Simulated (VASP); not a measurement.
# Os (P6/mmm) in VASP: a series of runs

Runs on Os. Level: r2SCAN. Tasks: single point.

Everything below comes from runs of VASP 6.6.1. Logs are shortened: lines on timing, memory, paths and dates and some standing lists are left out, and cuts for length are marked.

## 1. The cell of the first run

The structure is hexagonal, space group P6/mmm (No. 191). The conventional cell has a = 4.527 Å, b = 4.527 Å, c = 2.775 Å, α = 90.00°, β = 90.00°, γ = 120.00°. Os (site symmetry 6/mmm) has 14 Os at 2.78 to 2.96 Å within 3.7 Å. Os (site symmetry -6m2) has 11 Os at 2.61 to 2.96 Å within 3.4 Å.

This isn't the form of Os at room conditions, which is hcp.

## 2. Single point, r2SCAN

Contents of POSCAR:

```
Os
1.0
    4.5266420120      0.0000000000      0.0000000000
   -2.2633210060      3.9201869762      0.0000000000
    0.0000000000      0.0000000000      2.7750283639
Os
3
Direct
    0.0000000000      0.0000000000      0.0000000000
    0.3333333333      0.6666666667      0.5000000000
    0.6666666667      0.3333333333      0.5000000000
```

Contents of INCAR.step1:

```
PREC = Accurate ; ENCUT = 660
ISMEAR = 0 ; SIGMA = 0.1
LREAL = False ; LASPH = True
NELM = 120 ; NBANDS = 19
GGA = PE ; ALGO = Normal
EDIFF = 1E-5 ; LWAVE = True
LCHARG = False ; GGA_COMPAT = False
```

Contents of INCAR.step2:

```
PREC = Accurate ; ENCUT = 660
EDIFF = 1E-6 ; ISMEAR = 0
SIGMA = 0.1 ; LREAL = False
LASPH = True ; NELM = 120
ALGO = Normal ; ISIF = 2
LWAVE = False ; LCHARG = False
METAGGA = R2SCAN ; LMIXTAU = True
NBANDS = 19 ; ISTART = 1
GGA_COMPAT = False
```

Contents of KPOINTS:

```
regular mesh
0
Gamma
  6 6 6
```

Potentials or basis: VASP PAW PBE potentials, release 64 (Os).

Started as:

```
> cat potpaw_PBE.64/Os/POTCAR > POTCAR
> cp INCAR.step1 INCAR
> mpirun -np 1 vasp_std > vasp.out
> cp INCAR.step2 INCAR
> mpirun -np 1 vasp_std > vasp.out
```

OUTCAR:

```text
PREC = Accurate
   ENCUT = 660
   EDIFF = 1E-6
   ISMEAR = 0
   LREAL = False
   LASPH = True
   NELM = 120
   ISIF = 2
   METAGGA = R2SCAN
   ISTART = 1

 ion  position               nearest neighbor table
   1  0.000  0.000  0.000-   2 2.96   3 2.96   2 2.96   3 2.96   2 2.96   2 2.96   3 2.96   3 2.96
                             3 2.96   3 2.96   2 2.96   2 2.96
   2  0.333  0.667  0.500-   3 2.61   3 2.61   3 2.61   1 2.96   1 2.96   1 2.96   1 2.96   1 2.96
                             1 2.96
   3  0.667  0.333  0.500-   2 2.61   2 2.61   2 2.61   1 2.96   1 2.96   1 2.96   1 2.96   1 2.96
                             1 2.96

  LATTYP: Found a hexagonal cell.
 ALAT       =     4.5266420120
 C/A-ratio  =     0.6130434783

  Lattice vectors:

 A1 = (   4.5266420120,   0.0000000000,   0.0000000000)
 A2 = (  -2.2633210060,   3.9201869762,   0.0000000000)
 A3 = (   0.0000000000,   0.0000000000,   2.7750283639)

Analysis of symmetry for initial positions (statically):
=====================================================================
 Subroutine PRICEL returns:
 Original cell was already a primitive cell.

 Routine SETGRP: Setting up the symmetry group for a
 hexagonal supercell.

 Subroutine GETGRP returns: Found 24 space group operations
 (whereof 24 operations were pure point group operations)
 out of a pool of 24 trial point group operations.

The static configuration has the point symmetry D_6h.

Analysis of symmetry for dynamics (positions and initial velocities):
=====================================================================
 Subroutine PRICEL returns:
 Original cell was already a primitive cell.

 Routine SETGRP: Setting up the symmetry group for a
 hexagonal supercell.

 Subroutine GETGRP returns: Found 24 space group operations
 (whereof 24 operations were pure point group operations)
 out of a pool of 24 trial point group operations.

The dynamic configuration has the point symmetry D_6h.

 Subroutine INISYM returns: Found 24 space group operations
 (whereof 24 operations are pure point group operations),
 and found     1 'primitive' translations

----------------------------------------------------------------------------------------

                                     Primitive cell

  volume of cell :      49.2437

  direct lattice vectors                    reciprocal lattice vectors
     4.526642012  0.000000000  0.000000000     0.220914311  0.127544937  0.000000000
    -2.263321006  3.920186976  0.000000000     0.000000000  0.255089874  0.000000000
     0.000000000  0.000000000  2.775028364     0.000000000  0.000000000  0.360356677

  length of vectors
     4.526642012  4.526642012  2.775028364     0.255089874  0.255089874  0.360356677

  position of ions in fractional coordinates (direct lattice)
     0.000000000  0.000000000  0.000000000
     0.333333333  0.666666667  0.500000000
     0.666666667  0.333333333  0.500000000

  ion indices of the primitive-cell ions
   primitive index   ion index
                 1           1
                 2           2
                 3           3

----------------------------------------------------------------------------------------

 KPOINTS: regular mesh

Automatic generation of k-mesh.
 Grid dimensions read from file:
 generate k-points for:    6    6    6

 Generating k-lattice:

  Cartesian coordinates                     Fractional coordinates (reciprocal lattice)
     0.036819052  0.021257489  0.000000000     0.166666667  0.000000000  0.000000000
     0.000000000  0.042514979  0.000000000     0.000000000  0.166666667  0.000000000
     0.000000000  0.000000000  0.060059446     0.000000000  0.000000000  0.166666667

  Length of vectors
     0.042514979  0.042514979  0.060059446

  Shift w.r.t. Gamma in fractional coordinates (k-lattice)
     0.000000000  0.000000000  0.000000000

 Subroutine IBZKPT returns following result:
 ===========================================

 Found     28 irreducible k-points:

 Following reciprocal coordinates:
            Coordinates               Weight
  0.000000  0.000000  0.000000      1.000000
  0.166667  0.000000  0.000000      6.000000
  0.333333  0.000000  0.000000      6.000000
  0.500000  0.000000  0.000000      3.000000
  0.166667  0.166667  0.000000      6.000000
  0.333333  0.166667  0.000000     12.000000
[... 16 lines left out ...]
  0.166667  0.000000  0.500000      6.000000
  0.333333  0.000000  0.500000      6.000000
 [... further k-points ...]
   k-points           NKPTS =     28   k-points in BZ     NKDIM =     28   number of bands    NBANDS=     19
   number of dos      NEDOS =    301   number of ions     NIONS =      3
   total plane-waves  NPLWV =  38400
   dimension x,y,z NGX =    40 NGY =   40 NGZ =   24
   dimension x,y,z NGXF=    80 NGYF=   80 NGZF=   48
   ions per type =               3
   NGX,Y,Z   is equivalent  to a cutoff of  14.69, 14.69, 14.38 a.u.
   NGXF,Y,Z  is equivalent  to a cutoff of  29.38, 29.38, 28.76 a.u.
 SYSTEM =  unknown system
   PREC   = accura    normal or accurate (medium, high low for compatibility)
   ISTART =      1    job   : 0-new  1-cont  2-samecut
   ICHARG =      0    charge: 1-file 2-atom 10-const
   ISPIN  =      1    spin polarized calculation?
   LNONCOLLINEAR =      F non collinear calculations
   LSORBIT =      F    spin-orbit coupling
   LASPH  =      T    aspherical Exc in radial PAW
   ENCUT  =  660.0 eV  48.51 Ry    6.96 a.u.   9.48  9.48  5.81*2*pi/ulx,y,z
   NELM   =    120;   NELMIN=  2; NELMDL=  0     # of ELM steps
   EDIFF  = 0.1E-05   stopping-criterion for ELM
   LREAL  =      F    real-space projection
   EDIFFG = 0.1E-04   stopping-criterion for IOM
   NSW    =      0    number of steps for IOM
   IBRION =     -1    ionic relax: 0-MD 1-quasi-New 2-CG
   NFREE  =      0    steps in history (QN), initial steepest desc. (CG)
   ISIF   =      2    stress and relaxation
   ISYM   =      2    0-nonsym 1-usesym 2-fastsym
   POTIM  = 0.5000    time-step for ionic-motion
   TEBEG  =    0.0;   TEEND  =   0.0 temperature during run
   PSTRESS=    0.0 pullay stress
   NELECT =      24.0000    total number of electrons
   NUPDOWN=      -1.0000    fix difference up-down
   EMIN   =  10.00;   EMAX   =-10.00  energy-range for DOS
   EFERMI =   0.00;   METHOD = LEGACY
   ISMEAR =     0;   SIGMA  =   0.10  broadening in eV -4-tet -1-fermi 0-gaus
   EFERMI_NEDOS =   21; number of points for ismear=-14 and -15
   IALGO  =     38    algorithm
   IMIX   =      4    mixing-type and parameters
     AMIX     =   0.40;   BMIX     =  1.00
     AMIX_MAG =   1.60;   BMIX_MAG =  1.00
  volume/ion in A,a.u.               =      16.41       110.77
  Fermi-wavevector in a.u.,A,eV,Ry     =   1.288334  2.434598 22.583010  1.659804
  Thomas-Fermi vector in A             =   2.420294
   LORBIT       =      0    0 simple, 1 ext, 2 COOP (PROOUT), +10 PAW based schemes
   METAGGA = R2SCAN    functional components
   LHFCALC =     F    Hartree Fock is set to
   AEXX    =    0.0000 exact exchange contribution
   IVDW    =     0    specifies the selected vdW correction
   LEPSILON=     F    determine dielectric tensor
   LRPA    =     F    only Hartree local field effects (RPA)
 non-spin polarized calculation
 Gauss-broadening in eV      SIGMA  =   0.10
  energy-cutoff  :      660.00
  volume of cell :       49.24
 maximum number of plane-waves:      1920
 NGX is ok and might be reduce to    40

 number of electron      24.0000000 magnetization

 Free energy of the ion-electron system (eV)
  ---------------------------------------------------
  ext. energy  EPLUGINS =         0.00000000
  ---------------------------------------------------
  free energy    TOTEN  =      -156.96740500 eV

  energy without entropy =     -156.94889935  energy(sigma->0) =     -156.95815217

 E-fermi :   7.1727     XC(G=0): -14.3264

 val. band max:        7.1721036086   @ k =   0.3333   0.1667   0.5000
 cond. band min:       7.1943062074   @ k =   0.3333   0.0000   0.1667
 fundamental gap:      0.0222025988
 Fermi energy:         7.1726814471

 k-point     1 :       0.0000    0.0000    0.0000
  band No.  band energies     occupation
      1      -2.9579      2.00000
      2       0.9979      2.00000
      3       3.0352      2.00000
      4       3.4283      2.00000
      5       3.4283      2.00000
      6       3.5143      2.00000
[... 11 lines left out ...]
     18      14.7805      0.00000
     19      15.8161      0.00000

 k-point     2 :       0.1667    0.0000    0.0000
  band No.  band energies     occupation
      1      -2.5528      2.00000
      2       1.0821      2.00000
      3       2.0947      2.00000
      4       2.7360      2.00000
      5       2.8921      2.00000
      6       3.7375      2.00000
[... 11 lines left out ...]
     18      13.1963      0.00000
     19      14.1685      0.00000

 k-point     3 :       0.3333    0.0000    0.0000
  band No.  band energies     occupation
      1      -1.4450      2.00000
      2       0.6875      2.00000
      3       1.3476      2.00000
      4       2.2221      2.00000
      5       2.7666      2.00000
      6       3.3796      2.00000
[... 11 lines left out ...]
     18      10.7653      0.00000
     19      14.7218      0.00000

 k-point     4 :       0.5000    0.0000    0.0000
  band No.  band energies     occupation
      1      -0.1206      2.00000
      2       0.1379      2.00000
      3       0.4185      2.00000
      4       2.7154      2.00000
      5       2.7445      2.00000
      6       2.8495      2.00000
[... 11 lines left out ...]
     18       9.2650      0.00000
     19      14.9699      0.00000

 k-point     5 :       0.1667    0.1667    0.0000
  band No.  band energies     occupation
      1      -1.8037      2.00000
      2       0.9301      2.00000
      3       1.4290      2.00000
      4       2.0496      2.00000
      5       3.0405      2.00000
      6       3.7614      2.00000
[... 11 lines left out ...]
     18      11.0375      0.00000
     19      15.7368      0.00000

 k-point     6 :       0.3333    0.1667    0.0000
  band No.  band energies     occupation
      1      -0.6065      2.00000
      2       0.3416      2.00000
      3       0.6901      2.00000
      4       2.4705      2.00000
      5       2.8759      2.00000
      6       3.3267      2.00000
[... 11 lines left out ...]
     18       9.4146      0.00000
     19      16.3377      0.00000

 k-point     7 :       0.3333    0.3333    0.0000
  band No.  band energies     occupation
      1      -0.2001      2.00000
      2       0.3292      2.00000
      3       0.3292      2.00000
      4       2.7997      2.00000
      5       2.7997      2.00000
      6       3.2994      2.00000
[... 11 lines left out ...]
     18       8.8853      0.00000
     19      18.9318      0.00000

 k-point     8 :       0.0000    0.0000    0.1667
  band No.  band energies     occupation
      1      -2.1949      2.00000
      2       1.8020      2.00000
      3       2.7898      2.00000
      4       2.7898      2.00000
      5       3.0001      2.00000
      6       3.0001      2.00000
[... 256 lines left out ...]
 k-point    20 :       0.3333    0.1667    0.3333
  band No.  band energies     occupation
      1       0.8295      2.00000
      2       1.2844      2.00000
      3       2.1252      2.00000
      4       2.3737      2.00000
      5       2.9057      2.00000
      6       3.5432      2.00000
[... 11 lines left out ...]
     18      12.1552      0.00000
     19      15.5394      0.00000

 k-point    21 :       0.3333    0.3333    0.3333
  band No.  band energies     occupation
      1       0.9076      2.00000
      2       1.8924      2.00000
      3       1.8924      2.00000
      4       2.1724      2.00000
      5       3.3382      2.00000
      6       3.3382      2.00000
[... 11 lines left out ...]
     18      10.5141      0.00000
     19      15.9635      0.00000

 k-point    22 :       0.0000    0.0000    0.5000
  band No.  band energies     occupation
      1       1.1194      2.00000
      2       1.2210      2.00000
      3       1.2210      2.00000
      4       1.7344      2.00000
      5       1.7344      2.00000
      6       3.0126      2.00000
[... 11 lines left out ...]
     18      15.2130      0.00000
     19      16.2282      0.00000

 k-point    23 :       0.1667    0.0000    0.5000
  band No.  band energies     occupation
      1       0.7043      2.00000
      2       1.3454      2.00000
      3       1.4016      2.00000
      4       1.8289      2.00000
      5       2.5714      2.00000
      6       2.5900      2.00000
[... 11 lines left out ...]
     18      15.0332      0.00000
     19      15.5395      0.00000

 k-point    24 :       0.3333    0.0000    0.5000
  band No.  band energies     occupation
      1       0.7106      2.00000
      2       1.2232      2.00000
      3       1.6461      2.00000
      4       2.0175      2.00000
      5       2.9323      2.00000
      6       3.1298      2.00000
[... 11 lines left out ...]
     18      14.2353      0.00000
     19      14.4569      0.00000

 [... further k-points ...]

------------------------ aborting loop because EDIFF is reached ----------------------------------------

  FORCE on cell =-STRESS in cart. coord.  units (eV):
  Direction    XX          YY          ZZ          XY          YZ          ZX
  --------------------------------------------------------------------------------------
  -------------------------------------------------------------------------------------
  Total      -13.3790519    -13.3790519     -8.3797733      0.0000000      0.0000000      0.0000000
  in kB     -435.2968881   -435.2968881   -272.6418327      0.0000000      0.0000000      0.0000000
  external PRESSURE =    -381.0785363 kB  Pullay stress =       0.0000000 kB

 VOLUME and BASIS-vectors are now :
 -----------------------------------------------------------------------------
  energy-cutoff  :      660.00
  volume of cell :       49.24
      direct lattice vectors                 reciprocal lattice vectors
     4.526642012  0.000000000  0.000000000     0.220914311  0.127544937  0.000000000
    -2.263321006  3.920186976  0.000000000     0.000000000  0.255089874  0.000000000
     0.000000000  0.000000000  2.775028364     0.000000000  0.000000000  0.360356677

 POSITION                                       TOTAL-FORCE (eV/Angst)
 -----------------------------------------------------------------------------------
      0.00000      0.00000      0.00000         0.000000      0.000000      0.000000
     -0.00000      2.61346      1.38751        -0.000000      0.000000     -0.000000
      2.26332      1.30673      1.38751         0.000000      0.000000      0.000000
 -----------------------------------------------------------------------------------
    total drift:                                0.000000     -0.000000      0.000000

  FREE ENERGIE OF THE ION-ELECTRON SYSTEM (eV)
  ---------------------------------------------------
  free  energy   TOTEN  =      -156.9674050023 eV

  energy  without entropy=     -156.9488993456  energy(sigma->0) =     -156.95815217
```

It took 94 s on 1 thread of Intel Xeon (Emerald Rapids), shared host; peak memory 0.21 GiB.

Results:

```
Free energy            : -156.9674 eV
Pressure               : -38.1 GPa
Band gap on the k mesh : zero (bands 12 and 13 overlap by 2.33 eV)
```

Caveat: the k points lie up to 0.38 Å⁻¹ apart, too coarse for converged energies and pressures of a metal; the PAW data sets were made with another functional, which shifts forces and pressure a little; spin-orbit coupling is left out, which moves the levels of the heavy elements.

(Part 1 of 2 ends here.)

The gap in the log of VASP goes by the Fermi energy; the results here count the filled bands.